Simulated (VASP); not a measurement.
# CF4 in VASP: further runs, part 2 of 2

VASP 6.6.1. The steps go on from the part before.

## (3) Single point, LDA

INCAR

```
PREC     = Accurate       # precision mode
ENCUT    = 520            # plane-wave cutoff, eV
EDIFF    = 1E-6           # SCF threshold, eV
ISMEAR   = -1             # smearing method
SIGMA    = 0.02           # smearing width, eV
LREAL    = Auto         
LASPH    = True           # aspherical terms in the spheres
NELM     = 100            # most SCF steps
ALGO     = Normal         # electronic algorithm
ISIF     = 2              # what is computed and relaxed
LWAVE    = False          # write WAVECAR
LCHARG   = False          # write CHGCAR
GGA      = CA             # functional
NBANDS   = 154            # bands
```

KPOINTS

```
regular mesh
0
Gamma
  1 1 1
```

POSCAR

```
CF4
1.0
    8.9958830000      0.0000000000      0.0000000000
    0.0000000000      8.9958830000      0.0000000000
    0.0000000000      0.0000000000      8.9958830000
C F
8 32
Direct
    0.8774791758      0.4029065296      0.8251774729
    0.3445576160      0.3295285188      0.1280029987
    0.8635505820      0.8969214028      0.4657352702
    0.8480657207      0.4959490914      0.2553167932
    0.6327894660      0.9277354986      0.9756129554
    0.2128418077      0.1096390427      0.7094134061
    0.2088399771      0.7543673034      0.0655410925
    0.2600078280      0.6532654993      0.5855456324
    1.0042260443      0.4172464226      0.9092937291
    0.7756437028      0.3306846032      0.8984665541
    0.8219204274      0.5277747610      0.7847589836
    0.9038690254      0.3185457170      0.7065676599
    0.3899895096      0.4168573557      0.2362525168
    0.4343320161      0.3322631030      0.0096155097
    0.3365761871      0.1947224080      0.1828169619
    0.2143313780      0.3749048315      0.0884626890
    0.9260236044      0.8683305463      0.6066886375
    0.7810795227      1.0235793418      0.4776851811
    0.9728783711      0.9100273981      0.3681573004
    0.7799456707      0.7828803465      0.4300189320
    0.9461661518      0.5643136977      0.3338638353
    0.7284999149      0.4684698545      0.3300065152
    0.8263002087      0.5801431610      0.1350840157
    0.9078819722      0.3598201533      0.2131752936
    0.6577119778      0.9212547562      1.1221466531
    0.5082547205      0.8530791252      0.9320263503
    0.6169600027      1.0672104117      0.9509461161
    0.7550453913      0.8853272102      0.9051918528
    0.1409089024      0.1630857138      0.8214535471
    0.1356064769      0.0081926366      0.6303994839
    0.2436447873      0.2254920390      0.6234852098
    0.3335859304      0.0376283240      0.7593807078
    0.3093859713      0.8162956321      0.1474007610
    0.0759680845      0.7304785978      0.1206440769
    0.1975459218      0.8310357082     -0.0607722444
    0.2731471719      0.6257417977      0.0238331246
    0.3196462204      0.7795788362      0.6277649454
    0.2253364122      0.5746184116      0.7029771285
    0.1445661310      0.6790661906      0.4990282777
    0.3539619179      0.5780533162      0.5088772275
```

Potentials or basis: VASP PAW LDA potentials, release 64 (C, F).

The run is started by

```bash
$ cat potpaw_LDA.64/C/POTCAR potpaw_LDA.64/F/POTCAR > POTCAR
$ mpirun -np 1 vasp_gam > vasp.out
```

It took 4.1 min on 1 thread of Intel Xeon 8259CL, shared host; peak memory 0.48 GiB.

Results (log left out):

| Quantity | Value |
| --- | --- |
| Free energy | -225.7690 eV |
| Pressure | 1.0 GPa |
| Largest force | 3.313 eV/Å |
| Band gap on the k mesh | 8.48 eV |

Forces on the atoms (eV/Å):
```
C    1.116 -1.704  0.378
C    0.451  0.056  0.053
C    0.633  0.423  2.312
C    1.344 -1.732 -1.766
C    0.093 -0.291  0.602
C    0.658 -0.980 -0.990
C    1.196 -1.388 -2.760
C   -0.275  0.427  0.183
F   -1.421  0.173 -1.080
F   -0.783 -0.620  1.641
F    0.092  2.073 -0.417
F    0.920  0.191 -0.573
F    0.993  0.725  0.341
F    0.193  0.030  0.412
F    0.099 -1.208 -0.020
F   -1.742 -0.011 -0.657
F   -1.399  0.252 -2.148
F    1.009 -1.400 -0.387
F   -0.410  0.362  0.248
F   -0.417  0.119 -0.074
F    1.149  0.587  1.435
F   -1.163  0.162  0.318
F   -0.754 -0.493 -0.131
F   -0.662  1.315  0.090
F   -0.401 -1.365  0.227
F    1.642  0.307  0.550
F   -0.966  2.363 -1.158
F   -0.295 -1.031 -0.264
F   -1.150 -0.103  1.371
F    0.272  1.086  0.538
F    0.641 -0.249 -0.482
F    0.074  0.721 -0.287
F   -0.185  1.288  1.969
F    0.311  0.350  0.677
F   -0.674  0.746 -0.088
F   -0.573 -0.599  0.118
F    0.268  0.764  0.273
F   -0.842 -0.372  0.943
F   -0.960  0.265  0.001
F    1.921 -1.237 -1.397
```

Stress tensor (GPa, compression positive):
```
 0.71  0.17 -0.74
 0.17  1.56 -0.28
-0.74 -0.28  0.66
```

Levels at points of the mesh, in eV from the valence-band top:
| k point | band 126 | band 127 | band 128 | band 129 | band 130 | band 131 |
| --- | --- | --- | --- | --- | --- | --- |
| (0.00, 0.00, 0.00) | -0.11 | -0.04 | 0.00 | 8.48 | 10.26 | 10.35 |

Caveat: the k points lie up to 0.70 Å⁻¹ apart.

## (4) Single point, LDA

INCAR

```
SYSTEM = CF4
PREC = Accurate ; ENCUT = 520
EDIFF = 1E-7 ; ISMEAR = -1
SIGMA = 0.02 ; LREAL = Auto
LASPH = .True. ; NELM = 100
ALGO = Normal ; ISIF = 2
LWAVE = .False. ; LCHARG = .True.
GGA = CA ; LELF = .True.
LVHAR = .True. ; NBANDS = 154
```

KPOINTS

```
Automatic mesh
0
Gamma
  1 1 1
  0 0 0
```

POSCAR

```
CF4
1.0
    8.9958830000      0.0000000000      0.0000000000
    0.0000000000      8.9958830000      0.0000000000
    0.0000000000      0.0000000000      8.9958830000
C F
8 32
Direct
    0.8833707597      0.3998829242      0.8130830514
    0.3487928867      0.3051618168      0.1544484294
    0.8223761914      0.8885175585      0.4666467983
    0.8450198830      0.4641456542      0.2386980800
    0.6196945870      0.9108944614      0.9896527111
    0.2112410755      0.1362401001      0.6925167880
    0.2175550749      0.7624043132      0.0607500120
    0.2254920390      0.6595794988      0.5490178118
    0.9985679004      0.4165905670      0.9060922647
    0.7772888998      0.3257267797      0.8751336584
    0.8288791662      0.5351892638      0.7714306644
    0.9307702201      0.3318962685      0.6952736046
    0.3960700689      0.4168573557      0.2407323439
    0.4344876428      0.2958575606      0.0299692648
    0.3538952207      0.1725233643      0.2188334375
    0.2039043860      0.3429902323      0.1180651193
    0.8557136637      0.8848047490      0.6086784366
    0.7369148754      1.0006132805      0.4343320161
    0.9467997750      0.9100496305      0.3921905165
    0.7565683102      0.7666618163      0.4236048868
    0.9237114356      0.5449159354      0.3310625538
    0.7349806573      0.4078977016      0.3201909140
    0.8029117320      0.5534642903      0.1289478754
    0.9142293202      0.3555848826      0.1812162297
    0.6539324711      0.8902739175      1.1289942299
    0.5257404971      0.8093257771      0.9513018344
    0.5580552793      1.0414986500      0.9693767694
    0.7442182163      0.9168305101      0.9099495847
    0.1452108704      0.1935329750      0.8243215257
    0.1151749083      0.0496004672      0.6230183296
    0.2583070500      0.2424998191      0.6150257846
    0.3204910513      0.0490891222      0.7406721497
    0.2786385728      0.8161955864      0.1859294969
    0.0723664370      0.7498207791      0.0804701440
    0.2477688961      0.8545909279     -0.0437533481
    0.2710350946      0.6320780295      0.0267455679
    0.2765042631      0.7941966342      0.5900588080
    0.1958562600      0.5682488312      0.6620695267
    0.1182429785      0.6676943219      0.4551860001
    0.3509160802      0.6024089019      0.4796527478
```

The run is started by

```bash
$ cat potpaw_LDA.64/C/POTCAR potpaw_LDA.64/F/POTCAR > POTCAR
$ mpirun -np 1 vasp_gam > vasp.out
```

Run time: 4.1 min. Hardware: 1 thread of Intel Xeon 8259CL, shared host; peak memory 0.49 GiB.

The run converged. Its results:

```
Free energy            : -225.9262 eV
Pressure               : 1.0 GPa
Largest force          : 4.648 eV/Å
Band gap on the k mesh : 8.43 eV
```

Forces on the atoms (eV/Å):
```
C    0.600  1.929  0.128
C   -0.734  0.846 -1.242
C    0.689  0.423 -0.462
C   -1.289  1.227  0.846
C    0.881  1.319 -0.187
C   -1.282 -1.868  4.059
C   -0.287  0.025  1.475
C    3.995 -0.443 -0.174
F   -0.582  0.385 -0.086
F   -0.965 -0.772  0.826
F    0.519 -0.610  0.430
F    0.292 -0.665 -1.404
F    0.185 -1.066 -0.216
F   -0.975  0.458  1.051
F   -0.221  0.756  0.202
F    1.757 -0.971  0.186
F   -0.231 -0.193  0.848
F   -1.265  1.263  0.204
F    1.047 -0.365 -0.592
F   -0.312 -1.066 -0.016
F    1.099  0.237  0.372
F   -1.006  0.186 -0.315
F   -0.902  0.225 -0.167
F    1.876 -2.052 -0.849
F    0.417 -0.066  1.341
F   -0.434 -1.470 -1.008
F   -0.900  1.141  0.241
F    0.241 -1.021 -0.375
F    0.708 -0.789 -1.932
F   -0.387  0.493 -0.242
F    0.702  1.917 -1.658
F    0.470  0.144 -0.170
F    0.002 -0.437  0.159
F   -0.523  0.061  0.099
F    0.013  1.442 -1.754
F    0.600 -1.098  0.053
F   -1.349 -0.383  0.604
F   -0.357  0.870 -0.181
F   -0.893  0.254 -0.224
F   -1.199 -0.265  0.131
```

Stress tensor (GPa, compression positive):
```
 0.93 -0.31  0.08
-0.31  1.35 -0.01
 0.08 -0.01  0.80
```

Levels at points of the mesh, in eV from the valence-band top:
```csv
k point,band 125,band 126,band 127,band 128,band 129,band 130,band 131,band 132
"(0.00, 0.00, 0.00)",-0.25,-0.22,-0.02,0.00,8.43,10.22,10.30,10.38
```

Caveat: the k points lie up to 0.70 Å⁻¹ apart.

## (5) The runs side by side

| cell | gap on the mesh (eV) | pressure (GPa) | largest force (eV/Å) |
| --- | --- | --- | --- |
| as given, atomic positions A | 8.88 | 0.9 | 0.58 |
| as given, atomic positions B | 8.48 | 1.0 | 3.31 |
| as given, atomic positions C | 8.43 | 1.0 | 4.65 |

Alike in all rows: task single point; level LDA; potentials or basis VASP PAW LDA potentials, release 64 (C, F); no spin polarisation; k mesh 1 × 1 × 1; cutoff (eV) 520; smearing fermi-dirac 0.02 eV.

Caveats: all runs use coarse meshes.

Absolute energies hang on the potentials; compare differences alone.
